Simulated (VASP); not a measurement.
# NaCl (Fm-3m) in VASP: dielectric tensor with PBE

Aim: the dielectric tensor of NaCl with PBE.

Program: VASP 6.6.1. These are calculated values, not measurements. Logs are shortened: lines on timing, memory, paths and dates and some standing lists are left out, and cuts for length are marked.

## Step 1: The cell of the first run

It takes space group Fm-3m (No. 225, cubic). Conventional cell: a = 5.605 Å, b = 5.605 Å, c = 5.605 Å, α = 90.00°, β = 90.00°, γ = 90.00°. Na (site symmetry m-3m) has 6 Cl at 2.80 Å within 3.7 Å. Within 3.7 Å of Cl (site symmetry m-3m) lie 6 Na at 2.80 Å.

## Step 2: Dielectric tensor, PBE

File INCAR:

```
SYSTEM = NaCl
  PREC = Accurate
  ENCUT = 400
  EDIFF = 1E-8
  ISMEAR = 0
  SIGMA = 0.01
  LREAL = .False.
  LASPH = .True.
  NELM = 120
  ALGO = Normal
  ISIF = 2
  LWAVE = .False.
  LCHARG = .False.
  GGA = PE
  LEPSILON = .True.
  GGA_COMPAT = .False.
```

File KPOINTS:

```
Automatic mesh
0
Gamma
  6 6 6
  0 0 0
```

File POSCAR:

```
NaCl
1.0
    0.0000000000      2.8027320724      2.8027320724
    2.8027320724      0.0000000000      2.8027320724
    2.8027320724      2.8027320724      0.0000000000
Na Cl
1 1
Direct
    0.0000000000      0.0000000000      0.0000000000
    0.5000000000      0.5000000000      0.5000000000
```

Potentials or basis: VASP PAW PBE potentials, release 64 (Na_pv, Cl).

Started as:

```console
cat potpaw_PBE.64/Na_pv/POTCAR potpaw_PBE.64/Cl/POTCAR > POTCAR
mpirun -np 1 vasp_std > vasp.out
```

OUTCAR:

```text
SYSTEM = NaCl
   PREC = Accurate
   ENCUT = 400
   EDIFF = 1E-8
   ISMEAR = 0
   LREAL = .False.
   LASPH = .True.
   NELM = 120
   ISIF = 2
   GGA = PE
   LEPSILON = .True.

 ion  position               nearest neighbor table
   1  0.000  0.000  0.000-
   2  0.500  0.500  0.500-

  LATTYP: Found a face centered cubic cell.
 ALAT       =     5.6054641448

  Lattice vectors:

 A1 = (   0.0000000000,   2.8027320724,   2.8027320724)
 A2 = (   2.8027320724,   0.0000000000,   2.8027320724)
 A3 = (   2.8027320724,   2.8027320724,   0.0000000000)

Analysis of symmetry for initial positions (statically):
=====================================================================
 Subroutine PRICEL returns:
 Original cell was already a primitive cell.

 Routine SETGRP: Setting up the symmetry group for a
 face centered cubic supercell.

 Subroutine GETGRP returns: Found 48 space group operations
 (whereof 48 operations were pure point group operations)
 out of a pool of 48 trial point group operations.

The static configuration has the point symmetry O_h .

Analysis of symmetry for dynamics (positions and initial velocities):
=====================================================================
 Subroutine PRICEL returns:
 Original cell was already a primitive cell.

 Routine SETGRP: Setting up the symmetry group for a
 face centered cubic supercell.

 Subroutine GETGRP returns: Found 48 space group operations
 (whereof 48 operations were pure point group operations)
 out of a pool of 48 trial point group operations.

The dynamic configuration has the point symmetry O_h .

 Subroutine INISYM returns: Found 48 space group operations
 (whereof 48 operations are pure point group operations),
 and found     1 'primitive' translations

----------------------------------------------------------------------------------------

                                     Primitive cell

  volume of cell :      44.0326

[... 365 lines left out ...]
      direct lattice vectors                 reciprocal lattice vectors
     0.000000000  2.802732072  2.802732072    -0.178397359  0.178397359  0.178397359
     2.802732072  0.000000000  2.802732072     0.178397359 -0.178397359  0.178397359
     2.802732072  2.802732072  0.000000000     0.178397359  0.178397359 -0.178397359

 POSITION                                       TOTAL-FORCE (eV/Angst)
 -----------------------------------------------------------------------------------
      0.00000      0.00000      0.00000        -0.000000     -0.000000     -0.000000
      2.80273      2.80273      2.80273         0.000000      0.000000      0.000000
 -----------------------------------------------------------------------------------
    total drift:                                0.000000      0.000000      0.000000

  FREE ENERGIE OF THE ION-ELECTRON SYSTEM (eV)
  ---------------------------------------------------
  free  energy   TOTEN  =        -6.7693389182 eV

  energy  without entropy=       -6.7693389182  energy(sigma->0) =       -6.76933892

 HEAD OF MICROSCOPIC STATIC DIELECTRIC TENSOR (INDEPENDENT PARTICLE, excluding Hartree and local field effects)
 ------------------------------------------------------
           2.768512     0.000000     0.000000
           0.000000     2.768512    -0.000000
           0.000000    -0.000000     2.768512
 ------------------------------------------------------

 Free energy of the ion-electron system (eV)
  ---------------------------------------------------
  ---------------------------------------------------
  free energy    TOTEN  =        -0.21029096 eV

  energy without entropy =       -0.21029096

------------------------ aborting loop because EDIFF is reached ----------------------------------------

--------------------------------------- Ionic step        2  -------------------------------------------

------------------------ aborting loop because EDIFF is reached ----------------------------------------

--------------------------------------- Ionic step        3  -------------------------------------------

 Free energy of the ion-electron system (eV)
  ---------------------------------------------------
  ---------------------------------------------------
  free energy    TOTEN  =        -0.21029034 eV

  energy without entropy =       -0.21029034

------------------------ aborting loop because EDIFF is reached ----------------------------------------

 PIEZOELECTRIC TENSOR FIELD DIRECTION 3  (e Angst)
 -----------------------------------------------------------------------------
    -0.00015  0.00000 -0.00000           (  0.00000  0.00000 -0.00000)
     0.00000 -0.00015  0.00000           (  0.00000  0.00000  0.00000)
    -0.00000  0.00000 -0.00041           ( -0.00000  0.00000 -0.00000)

 PIEZOELECTRIC TENSOR FIELD DIRECTION 3  (C/m^2)
 -----------------------------------------------------------------------------
    -0.00005  0.00000 -0.00000
     0.00000 -0.00005  0.00000
    -0.00000  0.00000 -0.00015

 MACROSCOPIC STATIC DIELECTRIC TENSOR (including local field effects in DFT)
 ------------------------------------------------------
           2.521051     0.000000     0.000000
          -0.000000     2.521051     0.000000
           0.000000    -0.000000     2.521051
 ------------------------------------------------------

 PIEZOELECTRIC TENSOR (including local field effects)  for field in x, y, z        (e  Angst)
          XX          YY          ZZ          XY          YZ          ZX
  --------------------------------------------------------------------------------
  x     0.00000     0.00000     0.00000     0.00000     0.00000     0.00000
  y     0.00000     0.00000     0.00000     0.00000     0.00000     0.00000
  z     0.00000     0.00000     0.00000     0.00000     0.00000     0.00000

 PIEZOELECTRIC TENSOR (including local field effects)  for field in x, y, z        (C/m^2)
          XX          YY          ZZ          XY          YZ          ZX
  --------------------------------------------------------------------------------
  x     0.00000     0.00000     0.00000     0.00000     0.00000     0.00000
  y     0.00000     0.00000     0.00000     0.00000     0.00000     0.00000
  z     0.00000     0.00000     0.00000     0.00000     0.00000     0.00000

 BORN EFFECTIVE CHARGES (including local field effects) (in |e|, cummulative output)
 ---------------------------------------------------------------------------------
 ion    1
    1     1.09246     0.00000     0.00000
    2     0.00000     1.09246     0.00000
    3     0.00000     0.00000     1.09246
 ion    2
    1    -1.09246     0.00000     0.00000
    2     0.00000    -1.09246     0.00000
    3     0.00000     0.00000    -1.09246
```

stdout:

```text
POSCAR found type information on POSCAR NaCl
 POSCAR found :  2 types and       2 ions
 scaLAPACK will be used
 LDA part: xc-table for (Slater+PW92), standard interpolation
 POSCAR, INCAR and KPOINTS ok, starting setup
 FFT: planning ... GRIDC
 FFT: planning ... GRID_SOFT
 FFT: planning ... GRID
 WAVECAR not read
 entering main loop
 Linear response reoptimize wavefunctions to high precision
 Linear response G [H, r] |phi>, progress :
  Direction:   1
 Linear response G [H, r] |phi>, progress :
  Direction:   2
 Linear response G [H, r] |phi>, progress :
  Direction:   3
 Linear response to external field (no local field effect), progress :
  Direction:   1
 dielectric tensor                  component  1 :     2.936     0.412     0.156
 Linear response to external field (no local field effect), progress :
  Direction:   2
 dielectric tensor                  component  2 :     0.412     2.937    -0.213
 Linear response to external field (no local field effect), progress :
  Direction:   3
 dielectric tensor                  component  3 :     0.156    -0.213     2.432
 Linear response to external field, progress :
  Direction:   1
 dielectric tensor                  component  1 :     2.521     0.303     0.095
 Linear response to external field, progress :
  Direction:   2
 dielectric tensor                  component  2 :     0.244     2.521    -0.092
 Linear response to external field, progress :
  Direction:   3
 dielectric tensor                  component  3 :     0.014     0.097     2.521
 Born effective charges drift removed
```

Wall time 2.4 min (1 thread of Intel Xeon (Emerald Rapids), shared host); peak memory 0.17 GiB.

What came out:

```yaml
Band_gap_on_the_k_mesh: 5.18 eV
Electronic_dielectric_tensor_diagonal: 2.52
Born_charges_mean_of_the_diagonal: Na +1.09; Cl -1.09 e
```

Electronic dielectric tensor:
```
2.52 0.00 0.00
0.00 2.52 0.00
0.00 0.00 2.52
```

Born effective charge tensors (e):
atom 1, Na
```
1.09 0.00 0.00
0.00 1.09 0.00
0.00 0.00 1.09
```
atom 2, Cl
```
-1.09  0.00  0.00
 0.00 -1.09  0.00
 0.00  0.00 -1.09
```

PBE gaps usually lie below the measured ones, often by a third to a half.
